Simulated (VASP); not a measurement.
# SnSe2 in VASP: single point with HSE06

Aim: the single point of SnSe2 with HSE06.

All numbers are computed with VASP 6.6.1; they aren't measurements. Logs are shortened: lines on timing, memory, paths and dates and some standing lists are left out, and cuts for length are marked.

### Step 1. The cell of the first run

The cell holds a slab with vacuum, 3 atoms: a = 3.760 Å, b = 3.760 Å, c = 30.532 Å, α = 90.00°, β = 90.00°, γ = 120.00°.

### Step 2. Single point, HSE06

POSCAR reads:

```
SnSe2
1.0
    3.7599060900      0.0000000000      0.0000000000
   -1.8799530450      3.2561741898      0.0000000000
    0.0000000000      0.0000000000     30.5319178408
Sn Se
1 2
Direct
    0.3333333333      0.6666666667      0.2947734907
    0.6666666667      0.3333333333      0.3505996290
    0.6666666667      0.3333333333      0.2389473524
```

INCAR.step1 reads:

```
PREC = Accurate
ENCUT = 520
EDIFF = 1E-5
ISMEAR = -1
SIGMA = 0.02
LREAL = False
LASPH = True
NELM = 100
ALGO = Normal
ISIF = 2
LWAVE = True
LCHARG = False
LDIPOL = True
IDIPOL = 3
DIPOL = 0.5 0.5 0.295
GGA = PE
NBANDS = 20
```

INCAR.step2 reads:

```
PREC = Accurate
ENCUT = 520
EDIFF = 1E-7
ISMEAR = -1
SIGMA = 0.02
LREAL = False
LASPH = True
NELM = 100
ALGO = Normal
ISIF = 2
LWAVE = False
LCHARG = False
LDIPOL = True
IDIPOL = 3
DIPOL = 0.5 0.5 0.295
GGA = PE
LHFCALC = True
HFSCREEN = 0.2079
PRECFOCK = Normal
ISTART = 1
NBANDS = 20
```

KPOINTS reads:

```
Automatic mesh
0
Gamma
  6 6 1
```

Potentials or basis: VASP PAW PBE potentials, release 64 (Sn_d, Se).

On the command line:

```sh
cat potpaw_PBE.64/Sn_d/POTCAR potpaw_PBE.64/Se/POTCAR > POTCAR
cp INCAR.step1 INCAR
mpirun -np 1 vasp_std > vasp.out
cp INCAR.step2 INCAR
mpirun -np 1 vasp_std > vasp.out
```

OUTCAR:

```text
PREC = Accurate
   ENCUT = 520
   EDIFF = 1E-7
   ISMEAR = -1
   LREAL = False
   LASPH = True
   NELM = 100
   ISIF = 2
   GGA = PE
   LHFCALC = True
   HFSCREEN = 0.2079
   PRECFOCK = Normal
   ISTART = 1

 ion  position               nearest neighbor table
   1  0.333  0.667  0.295-   2 2.76   3 2.76   2 2.76   3 2.76   2 2.76   3 2.76
   2  0.667  0.333  0.351-   1 2.76   1 2.76   1 2.76
   3  0.667  0.333  0.239-   1 2.76   1 2.76   1 2.76

  LATTYP: Found a hexagonal cell.
 ALAT       =     3.7599060900
 C/A-ratio  =     8.1203937306

  Lattice vectors:

 A1 = (   3.7599060900,   0.0000000000,   0.0000000000)
 A2 = (  -1.8799530450,   3.2561741898,   0.0000000000)
 A3 = (   0.0000000000,   0.0000000000,  30.5319178408)

Analysis of symmetry for initial positions (statically):
=====================================================================
 Subroutine PRICEL returns:
 Original cell was already a primitive cell.

 Routine SETGRP: Setting up the symmetry group for a
 hexagonal supercell.

 Subroutine GETGRP returns: Found 12 space group operations
 (whereof  6 operations were pure point group operations)
 out of a pool of 24 trial point group operations.

The static configuration has the point symmetry C_3v.
 The point group associated with its full space group is D_3h.

Analysis of symmetry for dynamics (positions and initial velocities):
=====================================================================
 Subroutine PRICEL returns:
 Original cell was already a primitive cell.

 Routine SETGRP: Setting up the symmetry group for a
 hexagonal supercell.

 Subroutine GETGRP returns: Found 12 space group operations
 (whereof  6 operations were pure point group operations)
 out of a pool of 24 trial point group operations.

The dynamic configuration has the point symmetry C_3v.
 The point group associated with its full space group is D_3h.

 Subroutine INISYM returns: Found 12 space group operations
 (whereof  6 operations are pure point group operations),
 and found     1 'primitive' translations

----------------------------------------------------------------------------------------

                                     Primitive cell

  volume of cell :     373.7995

[... 80 lines left out ...]
   POTIM  = 0.5000    time-step for ionic-motion
   TEBEG  =    0.0;   TEEND  =   0.0 temperature during run
   PSTRESS=    0.0 pullay stress
   NELECT =      26.0000    total number of electrons
   NUPDOWN=      -1.0000    fix difference up-down
   EMIN   =  10.00;   EMAX   =-10.00  energy-range for DOS
   EFERMI =   0.00;   METHOD = LEGACY
   ISMEAR =    -1;   SIGMA  =   0.02  broadening in eV -4-tet -1-fermi 0-gaus
   EFERMI_NEDOS =   21; number of points for ismear=-14 and -15
   IALGO  =     38    algorithm
   IMIX   =      1    mixing-type and parameters
     AMIX     =   0.40;   BMIX     =  1.00
     AMIX_MAG =   1.60;   BMIX_MAG =  1.00
  volume/ion in A,a.u.               =     124.60       840.84
  Fermi-wavevector in a.u.,A,eV,Ry     =   0.673266  1.272287  6.167337  0.453286
  Thomas-Fermi vector in A             =   1.749633
   LORBIT       =      0    0 simple, 1 ext, 2 COOP (PROOUT), +10 PAW based schemes
   GGA     = PE    functional components
   LHFCALC =     T    Hartree Fock is set to
   PRECFOCK=normal    Normal, Fast or Accurate (Low or Medium for compatibility)
   ENCUT4O =  -1.0   cutoff for four orbital integrals eV
   NKREDX  =     1    reduce k-point grid by
   NKREDY  =     1    reduce k-point grid by
   NKREDZ  =     1    reduce k-point grid by
   AEXX    =    0.2500 exact exchange contribution
   HFSCREEN=    0.2079 screening length (either q_TF or 0.3 A-1)
   HFSCREENC=   0.2079 screening length for correlation (either q_TF or 0.3 A-1)
   ENCUTFOCK=  -1.0 apply spherical cutoff to Coloumb kernel
   IVDW    =     0    specifies the selected vdW correction
   LEPSILON=     F    determine dielectric tensor
   LRPA    =     F    only Hartree local field effects (RPA)
 non-spin polarized calculation
  energy-cutoff  :      520.00
  volume of cell :      373.80
 maximum number of plane-waves:     10106
 NGX is ok and might be reduce to    28
  NGX = 24; NGY = 24; NGZ =180

 number of electron      26.0000003 magnetization

 dipolmoment           0.000000      0.000000      0.000015 electrons x Angstroem

 Free energy of the ion-electron system (eV)
  ---------------------------------------------------
  ext. energy  EPLUGINS =         0.00000000
  ---------------------------------------------------
  free energy    TOTEN  =       -13.65359474 eV

  energy without entropy =      -13.65359473  energy(sigma->0) =      -13.65359473

 E-fermi :  -3.6704     XC(G=0):  -1.9396

 val. band max:       -3.9813553411   @ k =   0.0000   0.0000   0.0000
 cond. band min:      -3.3513042629   @ k =   0.5000  -0.0000   0.0000
 fundamental gap:      0.6300510782
 Fermi energy:        -3.6703875789

 k-point     1 :       0.0000    0.0000    0.0000
  band No.  band energies     occupation
      1     -27.9401      2.00000
      2     -27.9401      2.00000
      3     -27.8595      2.00000
      4     -27.8595      2.00000
      5     -27.8460      2.00000
      6     -19.3041      2.00000
[... 150 lines left out ...]
     19       5.0116      0.00000
     20       5.1844      0.00000

------------------------ aborting loop because EDIFF is reached ----------------------------------------

 vacuum level on the upper side and lower side of the slab       (xc-potential included)         0.002         0.002

  FORCE on cell =-STRESS in cart. coord.  units (eV):
  Direction    XX          YY          ZZ          XY          YZ          ZX
  --------------------------------------------------------------------------------------
  -------------------------------------------------------------------------------------
  Total       -0.4263212     -0.4263212     -0.7166836      0.0000000      0.0000000      0.0000000
  in kB       -1.8272956     -1.8272956     -3.0718455      0.0000000      0.0000000      0.0000000
  external PRESSURE =      -2.2421456 kB  Pullay stress =       0.0000000 kB

 VOLUME and BASIS-vectors are now :
 -----------------------------------------------------------------------------
  energy-cutoff  :      520.00
  volume of cell :      373.80
      direct lattice vectors                 reciprocal lattice vectors
     3.759906090  0.000000000  0.000000000     0.265964090  0.153554439  0.000000000
    -1.879953045  3.256174190  0.000000000     0.000000000  0.307108877  0.000000000
     0.000000000  0.000000000 30.531917841     0.000000000  0.000000000  0.032752610

 POSITION                                       TOTAL-FORCE (eV/Angst)
 -----------------------------------------------------------------------------------
     -0.00000      2.17078      9.00000         0.000000      0.000000      0.000000
      1.87995      1.08539     10.70448        -0.000000     -0.000000     -0.205467
      1.87995      1.08539      7.29552        -0.000000     -0.000000      0.205467
 -----------------------------------------------------------------------------------
    total drift:                                0.000000     -0.000000      0.000061

  FREE ENERGIE OF THE ION-ELECTRON SYSTEM (eV)
  ---------------------------------------------------
  free  energy   TOTEN  =       -13.6535947397 eV

  energy  without entropy=      -13.6535947266  energy(sigma->0) =      -13.65359473

 vacuum level on the upper side and lower side of the slab         2.119         2.118
```

OUTCAR.step1:

```text
PREC = Accurate
   ENCUT = 520
   EDIFF = 1E-5
   ISMEAR = -1
   LREAL = False
   LASPH = True
   NELM = 100
   ISIF = 2
   GGA = PE

[... 371 lines left out ...]
      1.87995      1.08539     10.70448        -0.000000     -0.000000      0.333935
      1.87995      1.08539      7.29552         0.000000     -0.000000     -0.333935
 -----------------------------------------------------------------------------------
    total drift:                                0.000000     -0.000000     -0.000049

  FREE ENERGIE OF THE ION-ELECTRON SYSTEM (eV)
  ---------------------------------------------------
  free  energy   TOTEN  =       -11.0422380179 eV

  energy  without entropy=      -11.0395032687  energy(sigma->0) =      -11.04087064

 vacuum level on the upper side and lower side of the slab         1.969         1.980
```

OSZICAR.step1:

```text
N       E                     dE             d eps       ncg     rms          rms(c)
DAV:   1     0.174174933288E+03    0.17417E+03   -0.10566E+04   336   0.977E+02
DAV:   2     0.958938597002E+01   -0.16459E+03   -0.16096E+03   384   0.205E+02
DAV:   3    -0.108469315968E+02   -0.20436E+02   -0.20343E+02   360   0.850E+01
DAV:   4    -0.114072880445E+02   -0.56036E+00   -0.55852E+00   352   0.166E+01
DAV:   5    -0.114210204410E+02   -0.13732E-01   -0.13731E-01   400   0.276E+00    0.475E+00
DAV:   6    -0.110681995290E+02    0.35282E+00   -0.78977E-01   404   0.824E+00    0.307E+00
DAV:   7    -0.110461387496E+02    0.22061E-01   -0.26810E-01   308   0.296E+00    0.612E-01
DAV:   8    -0.110418547005E+02    0.42840E-02   -0.36713E-02   316   0.173E+00    0.333E-01
DAV:   9    -0.110421231694E+02   -0.26847E-03   -0.36935E-03   320   0.491E-01    0.826E-02
DAV:  10    -0.110421611988E+02   -0.38029E-04   -0.27419E-04   368   0.115E-01    0.430E-02
DAV:  11    -0.110422284945E+02   -0.67296E-04   -0.74617E-05   328   0.564E-02    0.107E-02
DAV:  12    -0.110422380179E+02   -0.95234E-05   -0.79338E-06   256   0.161E-02
   1 F= -.11042238E+02 E0= -.11040871E+02  d E =-.273475E-02
```

It took 1.6 h on 1 thread of Intel Xeon Platinum 8259CL at 2.50GHz (Skylake/Cascade Lake), shared host; peak memory 0.68 GiB.

What came out:

```
Free energy            : -13.6536 eV
Largest force          : 0.205 eV/Å
Band gap on the k mesh : 0.63 eV (least direct gap 1.16 eV)
```

Forces on the atoms (eV/Å):
```
Sn   0.000  0.000  0.000
Se   0.000  0.000 -0.205
Se   0.000  0.000  0.205
```

Caveat: the PAW data sets were made with another functional, which shifts forces and pressure a little; spin-orbit coupling is left out, which moves the levels of the heavy elements.
